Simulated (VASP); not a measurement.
# MnO2 (P-3m1) in VASP: further runs

Runs on MnO2. Level: PBE+U. Tasks: relaxation of shape and atoms at fixed volume, single point.

All numbers are computed with VASP 6.6.1; they aren't measurements. Logs are shortened: lines on timing, memory, paths and dates and some standing lists are left out, and cuts for length are marked.

## (1) The cell of the first run

The structure is trigonal, space group P-3m1 (No. 164). The conventional cell has a = 2.976 Å, b = 2.976 Å, c = 4.703 Å, α = 90.00°, β = 90.00°, γ = 120.00°. Mn (site symmetry -3m) has 6 O at 1.98 Å within 2.6 Å. Within 2.6 Å of O (site symmetry 3m) lie 3 Mn at 1.98 Å and 3 O at 2.60 Å.

## (2) Relaxation of shape and atoms at fixed volume, PBE+U, collinear spin (12.03 Å³/atom)

INCAR reads:

```
PREC = Accurate
ENCUT = 700
EDIFF = 1E-7
ISMEAR = 0
SIGMA = 0.05
LREAL = F
LASPH = T
NELM = 200
ALGO = Normal
ISIF = 4
LWAVE = F
LCHARG = F
ISPIN = 2
MAGMOM = 3.15 -0.15 -0.15
LORBIT = 11
LMAXMIX = 4
LDAU = T
LDAUTYPE = 2
LDAUL = 2 -1
LDAUU = 3.9 0
LDAUJ = 0 0
LDAUPRINT = 1
GGA = PE
IBRION = 2
NSW = 60
EDIFFG = -0.04
GGA_COMPAT = F
NELMIN = 4
```

KPOINTS reads:

```
regular mesh
0
Gamma
  10 10 6
```

POSCAR reads:

```
MnO2
1.0
    2.9762505356      0.0000000000      0.0000000000
   -1.4881252678      2.5775085719      0.0000000000
    0.0000000000      0.0000000000      4.7026926472
Mn O
1 2
Direct
    0.0000000000      0.0000000000      0.0000000000
    0.3333333333      0.6666666667      0.2071198713
    0.6666666667      0.3333333333      0.7928801287
```

Potentials or basis: VASP PAW PBE potentials, release 64 (Mn_sv, O).

On the command line:

```bash
$ cat potpaw_PBE.64/Mn_sv/POTCAR potpaw_PBE.64/O/POTCAR > POTCAR
$ mpirun -np 1 vasp_std > vasp.out
```

OUTCAR:

```text
PREC = Accurate
   ENCUT = 700
   EDIFF = 1E-7
   ISMEAR = 0
   LREAL = F
   LASPH = T
   NELM = 200
   ISIF = 4
   ISPIN = 2
   LORBIT = 11
   GGA = PE
   IBRION = 2
   NSW = 60
   EDIFFG = -0.04
   NELMIN = 4

 ion  position               nearest neighbor table
   1  0.000  0.000  0.000-   2 1.98   3 1.98   3 1.98   2 1.98   3 1.98   2 1.98
   2  0.333  0.667  0.207-   1 1.98   1 1.98   1 1.98
   3  0.667  0.333  0.793-   1 1.98   1 1.98   1 1.98

  LATTYP: Found a hexagonal cell.
 ALAT       =     2.9762505356
 C/A-ratio  =     1.5800728436

  Lattice vectors:

 A1 = (   2.9762505356,   0.0000000000,   0.0000000000)
 A2 = (  -1.4881252678,   2.5775085719,   0.0000000000)
 A3 = (   0.0000000000,   0.0000000000,   4.7026926472)

Analysis of symmetry for initial positions (statically):
=====================================================================
 Subroutine PRICEL returns:
 Original cell was already a primitive cell.

 Routine SETGRP: Setting up the symmetry group for a
 hexagonal supercell.

 Subroutine GETGRP returns: Found 12 space group operations
 (whereof 12 operations were pure point group operations)
 out of a pool of 24 trial point group operations.

The static configuration has the point symmetry D_3d.

Analysis of symmetry for dynamics (positions and initial velocities):
=====================================================================
 Subroutine PRICEL returns:
 Original cell was already a primitive cell.

 Routine SETGRP: Setting up the symmetry group for a
 hexagonal supercell.

 Subroutine GETGRP returns: Found 12 space group operations
 (whereof 12 operations were pure point group operations)
 out of a pool of 24 trial point group operations.

The dynamic configuration has the point symmetry D_3d.

Analysis of structural, dynamic, and magnetic symmetry:
=====================================================================
 Subroutine PRICEL returns:
 Original cell was already a primitive cell.

 Routine SETGRP: Setting up the symmetry group for a
 hexagonal supercell.

 Subroutine GETGRP returns: Found 12 space group operations
 (whereof 12 operations were pure point group operations)
 out of a pool of 24 trial point group operations.

The overall configuration has the point symmetry D_3d.

 Subroutine INISYM returns: Found 12 space group operations
 (whereof 12 operations are pure point group operations),
 and found     1 'primitive' translations

----------------------------------------------------------------------------------------

                                     Primitive cell

  volume of cell :      36.0758

  direct lattice vectors                    reciprocal lattice vectors
     2.976250536  0.000000000  0.000000000     0.335993220  0.193985776  0.000000000
    -1.488125268  2.577508572  0.000000000     0.000000000  0.387971552  0.000000000
     0.000000000  0.000000000  4.702692647     0.000000000  0.000000000  0.212644133

  length of vectors
     2.976250536  2.976250536  4.702692647     0.387971552  0.387971552  0.212644133

  position of ions in fractional coordinates (direct lattice)
     0.000000000  0.000000000  0.000000000
     0.333333333  0.666666667  0.207119871
     0.666666667  0.333333333  0.792880129

  ion indices of the primitive-cell ions
   primitive index   ion index
                 1           1
                 2           2
                 3           3

----------------------------------------------------------------------------------------

 KPOINTS: regular mesh

Automatic generation of k-mesh.
[... 67 lines left out ...]
   LREAL  =      F    real-space projection
   EDIFFG = -.4E-01   stopping-criterion for IOM
   NSW    =     60    number of steps for IOM
   IBRION =      2    ionic relax: 0-MD 1-quasi-New 2-CG
   NFREE  =      1    steps in history (QN), initial steepest desc. (CG)
   ISIF   =      4    stress and relaxation
   ISYM   =      2    0-nonsym 1-usesym 2-fastsym
   POTIM  = 0.5000    time-step for ionic-motion
   TEBEG  =    0.0;   TEEND  =   0.0 temperature during run
   PSTRESS=    0.0 pullay stress
   NELECT =      27.0000    total number of electrons
   NUPDOWN=      -1.0000    fix difference up-down
   EMIN   =  10.00;   EMAX   =-10.00  energy-range for DOS
   EFERMI =   0.00;   METHOD = LEGACY
   ISMEAR =     0;   SIGMA  =   0.05  broadening in eV -4-tet -1-fermi 0-gaus
   EFERMI_NEDOS =   21; number of points for ismear=-14 and -15
   IALGO  =     38    algorithm
   IMIX   =      4    mixing-type and parameters
     AMIX     =   0.40;   BMIX     =  1.00
     AMIX_MAG =   1.60;   BMIX_MAG =  1.00
  volume/ion in A,a.u.               =      12.03        81.15
  Fermi-wavevector in a.u.,A,eV,Ry     =   1.486360  2.808813 30.058891  2.209266
  Thomas-Fermi vector in A             =   2.599656
   LORBIT       =     11    0 simple, 1 ext, 2 COOP (PROOUT), +10 PAW based schemes
 LDA+U is selected, type is set to LDAUTYPE =  2
   angular momentum for each species LDAUL =     2   -1
   U (eV)           for each species LDAUU =   3.9  0.0
   J (eV)           for each species LDAUJ =   0.0  0.0
   GGA     = PE    functional components
   LHFCALC =     F    Hartree Fock is set to
   AEXX    =    0.0000 exact exchange contribution
   IVDW    =     0    specifies the selected vdW correction
   LEPSILON=     F    determine dielectric tensor
   LRPA    =     F    only Hartree local field effects (RPA)
 conjugate gradient relaxation of ions
 spin polarized calculation
 Gauss-broadening in eV      SIGMA  =   0.05
  energy-cutoff  :      700.00
  volume of cell :       36.08
 maximum number of plane-waves:      1542
 NGX is ok and might be reduce to    28

--------------------------------------- Ionic step        1  -------------------------------------------

 number of electron      27.0000009 magnetization       2.9999920

 Free energy of the ion-electron system (eV)
  ---------------------------------------------------
  ext. energy  EPLUGINS =         0.00000000
  ---------------------------------------------------
  free energy    TOTEN  =       -21.34454995 eV

  energy without entropy =      -21.34454995  energy(sigma->0) =      -21.34454995

------------------------ aborting loop because EDIFF is reached ----------------------------------------

  FORCE on cell =-STRESS in cart. coord.  units (eV):
  Direction    XX          YY          ZZ          XY          YZ          ZX
  --------------------------------------------------------------------------------------
  -------------------------------------------------------------------------------------
  Total       -2.5678254     -2.5678254     -1.3394620      0.0000000      0.0000000      0.0000000
  in kB     -114.0407006   -114.0407006    -59.4873705      0.0000000      0.0000000      0.0000000
  external PRESSURE =     -95.8562573 kB  Pullay stress =       0.0000000 kB
[... 129 lines left out ...]
  FREE ENERGIE OF THE ION-ELECTRON SYSTEM (eV)
  ---------------------------------------------------
  free  energy   TOTEN  =       -21.4302909955 eV

  energy  without entropy=      -21.4302909954  energy(sigma->0) =      -21.43029100

atom =   1  type =  1  l = 2

 onsite density matrix

spin component  1

  0.7353 -0.0000 -0.0000  0.2239 -0.0000
 -0.0000  0.6701  0.0000  0.0000  0.2239
 -0.0000  0.0000  0.9286  0.0000  0.0000
  0.2239  0.0000  0.0000  0.6701 -0.0000
 -0.0000  0.2239  0.0000 -0.0000  0.7353

spin component  2

  0.1485  0.0000  0.0000 -0.0926 -0.0000
  0.0000  0.1629 -0.0000  0.0000 -0.0926
  0.0000 -0.0000  0.0623 -0.0000  0.0000
 -0.0926  0.0000 -0.0000  0.1629  0.0000
 -0.0000 -0.0926  0.0000  0.0000  0.1485

 occupancies and eigenvectors

  o =  0.0623  v =  0.0000  0.0000  0.0000  0.0000  0.0000  0.0000  0.0000 -1.0000  0.0000  0.0000      0.0000  0.0000  0.0000  0.0000  0.0000  0.0000  0.0000  0.0000  0.0000  0.0000
  o =  0.0628  v =  0.0000  0.0000  0.0000  0.0000  0.0000 -0.7341  0.0000  0.0000 -0.6791  0.0000      0.0000  0.0000  0.0000  0.0000  0.0000  0.0000  0.0000  0.0000  0.0000  0.0000
  o =  0.0628  v =  0.0000  0.0000  0.0000  0.0000  0.0000  0.0000  0.6791  0.0000  0.0000  0.7341      0.0000  0.0000  0.0000  0.0000  0.0000  0.0000  0.0000  0.0000  0.0000  0.0000
  o =  0.2486  v =  0.0000  0.0000  0.0000  0.0000  0.0000  0.6791  0.0000  0.0000 -0.7341 -0.0000      0.0000  0.0000  0.0000  0.0000  0.0000  0.0000  0.0000  0.0000  0.0000  0.0000
  o =  0.2486  v =  0.0000  0.0000  0.0000  0.0000  0.0000  0.0000 -0.7341  0.0000 -0.0000  0.6791      0.0000  0.0000  0.0000  0.0000  0.0000  0.0000  0.0000  0.0000  0.0000  0.0000
  o =  0.4764  v = -0.6543 -0.0000 -0.0000  0.7563  0.0000  0.0000  0.0000  0.0000  0.0000  0.0000      0.0000  0.0000  0.0000  0.0000  0.0000  0.0000  0.0000  0.0000  0.0000  0.0000
  o =  0.4764  v = -0.0000  0.7563  0.0000  0.0000 -0.6543  0.0000  0.0000  0.0000  0.0000  0.0000      0.0000  0.0000  0.0000  0.0000  0.0000  0.0000  0.0000  0.0000  0.0000  0.0000
  o =  0.9286  v = -0.0000  0.0000 -1.0000 -0.0000  0.0000  0.0000  0.0000  0.0000  0.0000  0.0000      0.0000  0.0000  0.0000  0.0000  0.0000  0.0000  0.0000  0.0000  0.0000  0.0000
  o =  0.9290  v =  0.7563  0.0000 -0.0000  0.6543  0.0000  0.0000  0.0000  0.0000  0.0000  0.0000      0.0000  0.0000  0.0000  0.0000  0.0000  0.0000  0.0000  0.0000  0.0000  0.0000
  o =  0.9290  v =  0.0000 -0.6543 -0.0000  0.0000 -0.7563  0.0000  0.0000  0.0000  0.0000  0.0000      0.0000  0.0000  0.0000  0.0000  0.0000  0.0000  0.0000  0.0000  0.0000  0.0000

--------------------------------------- Ionic step        5  -------------------------------------------

 number of electron      27.0000000 magnetization       3.0000001

 Free energy of the ion-electron system (eV)
  ---------------------------------------------------
  ext. energy  EPLUGINS =         0.00000000
  ---------------------------------------------------
  free energy    TOTEN  =       -21.43195969 eV

  energy without entropy =      -21.43195969  energy(sigma->0) =      -21.43195969

 E-fermi :   2.9021     XC(G=0): -10.1642

 val. band max:        2.5931411493   @ k =   0.2000  -0.0000   0.0000
 cond. band min:       4.5230427642   @ k =   0.0000   0.3000   0.3333
 fundamental gap:      1.9299016149
 Fermi energy:         2.9020703516

 spin component 1

 k-point     1 :       0.0000    0.0000    0.0000
  band No.  band energies     occupation
      1     -78.8798      1.00000
      2     -47.5102      1.00000
      3     -47.5048      1.00000
      4     -47.5048      1.00000
      5     -15.9030      1.00000
      6     -13.7210      1.00000
[... 1033 lines left out ...]
  FREE ENERGIE OF THE ION-ELECTRON SYSTEM (eV)
  ---------------------------------------------------
  free  energy   TOTEN  =       -21.4319596857 eV

  energy  without entropy=      -21.4319596857  energy(sigma->0) =      -21.43195969

 reached required accuracy - stopping structural energy minimisation

 total charge

# of ion       s       p       d       tot
------------------------------------------
    1        2.202   6.106   4.400  12.707
    2        1.577   3.418   0.000   4.995
    3        1.577   3.418   0.000   4.995
--------------------------------------------------
tot          5.355  12.942   4.400  22.698

 magnetization (x)

# of ion       s       p       d       tot
------------------------------------------
    1        0.025   0.019   3.046   3.090
    2        0.002  -0.097   0.000  -0.094
    3        0.002  -0.097   0.000  -0.094
--------------------------------------------------
tot          0.029  -0.174   3.046   2.902
```

Run time: 4.6 min. Hardware: 1 thread of Intel Xeon 6975P-C (Granite Rapids), shared host; peak memory 0.27 GiB.

Results:

```yaml
Free_energy: -21.4320 eV
Energy_gained_by_relaxing: 29.1 meV/atom
Ionic_steps: 5
Pressure_after_relaxing: 0.0 GPa
Largest_force_after_relaxing: 0.005 eV/Å
Band_gap_on_the_k_mesh: 1.93 eV (least direct gap 2.10 eV)
Net_moment: 3.00 μB per cell
Site_moments: Mn +3.09; O -0.09 μB
Valence_electrons_inside_the_program's_atomic_spheres: Mn 12.71; O 5.00
```

Forces on the atoms (eV/Å):
```
Mn   0.000  0.000  0.000
O    0.000  0.000 -0.005
O    0.000  0.000  0.005
```

The path:
```
step  energy change (eV)  largest force (eV/Å)  pressure (GPa)  volume (Å³)
   1              0.0000                0.8060           -9.59        36.08
   2             -0.0586                0.2705           -5.22        36.08
   3             -0.0730                0.1674           -1.59        36.08
   4             -0.0857                0.0563           -0.54        36.08
   5             -0.0874                0.0052           -0.02        36.08
```

Final structure:
```
Mn O
1.0
     2.90608    0.00000    0.00000
    -1.45304    2.51674    0.00000
     0.00000    0.00000    4.93254
Mn O
1 2
Direct
  0.00000 0.00000 0.00000
  0.33333 0.66667 0.19315
  0.66667 0.33333 0.80685
```

Levels at points of the mesh, in eV from the valence-band top:
Spin up:
```tsv
k point	band 12	band 13	band 14	band 15	band 16	band 17	band 18
(0.00, 0.00, 0.00)	-0.77	-0.51	-0.51	-0.36	3.28	3.28	7.37
(0.50, 0.00, 0.00)	-2.46	-2.03	-1.34	-1.28	2.46	3.15	12.09
(0.00, 0.00, 0.50)	-1.24	-0.53	-0.53	-0.41	3.31	3.31	9.40
(0.50, 0.00, 0.50)	-2.41	-1.98	-1.49	-0.91	2.47	3.10	11.51
```
Spin down:
| k point | band 8 | band 9 | band 10 | band 11 | band 12 | band 13 | band 14 | band 15 | band 16 | band 17 |
| --- | --- | --- | --- | --- | --- | --- | --- | --- | --- | --- |
| (0.00, 0.00, 0.00) | -3.89 | -3.89 | -0.69 | -0.69 | -0.47 | 2.89 | 2.89 | 4.26 | 5.27 | 5.27 |
| (0.50, 0.00, 0.00) | -3.56 | -3.10 | -2.11 | -2.02 | -1.35 | 2.99 | 3.58 | 3.82 | 4.76 | 5.28 |
| (0.00, 0.00, 0.50) | -3.88 | -3.59 | -1.35 | -0.70 | -0.70 | 2.89 | 2.89 | 4.30 | 5.29 | 5.29 |
| (0.50, 0.00, 0.50) | -3.76 | -3.13 | -2.07 | -1.96 | -0.97 | 3.00 | 3.58 | 3.82 | 4.73 | 5.25 |

Eigenvalues of the final occupation matrices:
| site | spin | trace | eigenvalues |
| --- | --- | --- | --- |
| site 1 d | 1 | 3.74 | 0.48 0.48 0.93 0.93 0.93 |
| site 1 d | 2 | 0.69 | 0.06 0.06 0.06 0.25 0.25 |

Caveat: a cell with one magnetic atom can't hold antiferromagnetic order, which such compounds often take. A k mesh can miss the band edges.

## (3) Relaxation of shape and atoms at fixed volume, PBE+U, collinear spin (12.18 Å³/atom)

This run uses another cell than the first one, of 12.18 Å³/atom.

INCAR reads:

```
SYSTEM = MnO2
  ALGO = Normal
  EDIFF = 1E-7
  EDIFFG = -0.01
  ENCUT = 700
  GGA = PE
  GGA_COMPAT = .FALSE.
  IBRION = 2
  ISIF = 4
  ISMEAR = 0
  ISPIN = 2
  LASPH = .TRUE.
  LCHARG = .FALSE.
  LDAU = .TRUE.
  LDAUJ = 0 0
  LDAUL = 2 -1
  LDAUPRINT = 1
  LDAUTYPE = 2
  LDAUU = 3.9 0
  LMAXMIX = 4
  LORBIT = 11
  LREAL = .FALSE.
  LWAVE = .FALSE.
  MAGMOM = 3.14 -0.15 -0.15
  NELM = 200
  NELMIN = 4
  NSW = 60
  PREC = Accurate
  SIGMA = 0.05
```

KPOINTS reads:

```
k-points
0
G
  10 10 6
  0 0 0
```

POSCAR reads:

```
MnO2
1.0
    2.9331737904      0.0000000000      0.0000000000
   -1.4665868952      2.5402030162      0.0000000000
    0.0000000000      0.0000000000      4.9043566703
Mn O
1 2
Direct
    0.0000000000      0.0000000000      0.0000000000
    0.3333333333      0.6666666667      0.1947937262
    0.6666666667      0.3333333333      0.8052062738
```

Potentials or basis: VASP PAW PBE potentials, release 64 (Mn_sv, O).

On the command line:

```bash
$ cat potpaw_PBE.64/Mn_sv/POTCAR potpaw_PBE.64/O/POTCAR > POTCAR
$ mpirun -np 1 vasp_std > vasp.out
```

It took 5.6 min on 1 thread of AMD EPYC 9R45 (Zen 5), shared host; peak memory 0.25 GiB.

Results (log left out):

| Quantity | Value |
| --- | --- |
| Free energy | -21.4353 eV |
| Energy gained by relaxing | 3.6 meV/atom |
| Ionic steps | 5 |
| Pressure after relaxing | 0.0 GPa |
| Band gap on the k mesh | 1.96 eV (least direct gap 2.13 eV) |
| Net moment | 3.00 μB per cell |
| Site moments | Mn +3.09; O -0.09 μB |
| Valence electrons inside the program's atomic spheres | Mn 12.71; O 5.00 |

The path:
```tsv
step	energy change (eV)	largest force (eV/Å)	pressure (GPa)	volume (Å³)
1	0.0000	0.2387	-3.48	36.54
2	-0.0071	0.0798	-1.83	36.54
3	-0.0095	0.0879	-0.12	36.54
4	-0.0107	0.0102	-0.01	36.54
5	-0.0107	0.0012	0.01	36.54
```

Final structure:
```
Mn O
1.0
     2.90530    0.00000    0.00000
    -1.45265    2.51607    0.00000
     0.00000    0.00000    4.99890
Mn O
1 2
Direct
  0.00000 0.00000 0.00000
  0.33333 0.66667 0.19064
  0.66667 0.33333 0.80936
```

Levels at points of the mesh, in eV from the valence-band top:
Spin up:
```
           k point  band 13  band 14  band 15  band 16  band 17  band 18
(0.00, 0.00, 0.00)    -0.49    -0.49    -0.38     3.30     3.30     7.35
(0.50, 0.00, 0.00)    -2.01    -1.33    -1.25     2.48     3.16    12.08
(0.00, 0.00, 0.50)    -0.51    -0.51    -0.41     3.32     3.32     9.36
(0.50, 0.00, 0.50)    -1.97    -1.47    -0.91     2.49     3.12    11.53
```
Spin down:
```
           k point  band 8  band 9  band 10  band 11  band 12  band 13  band 14  band 15  band 16  band 17
(0.00, 0.00, 0.00)   -3.88   -3.88    -0.67    -0.67    -0.50     2.90     2.90     4.27     5.28     5.28
(0.50, 0.00, 0.00)   -3.56   -3.09    -2.09    -2.00    -1.31     3.00     3.60     3.83     4.78     5.29
(0.00, 0.00, 0.50)   -3.87   -3.60    -1.31    -0.69    -0.69     2.90     2.90     4.31     5.30     5.30
(0.50, 0.00, 0.50)   -3.74   -3.11    -2.06    -1.95    -0.98     3.01     3.59     3.84     4.75     5.27
```

Eigenvalues of the final occupation matrices:
```
    site  spin  trace               eigenvalues
site 1 d     1   3.74  0.48 0.48 0.93 0.93 0.93
site 1 d     2   0.69  0.06 0.06 0.06 0.25 0.25
```

Caveat: a cell with one magnetic atom can't hold antiferromagnetic order, which such compounds often take. A k mesh can miss the band edges.

(Part 1 of 2 ends here.)
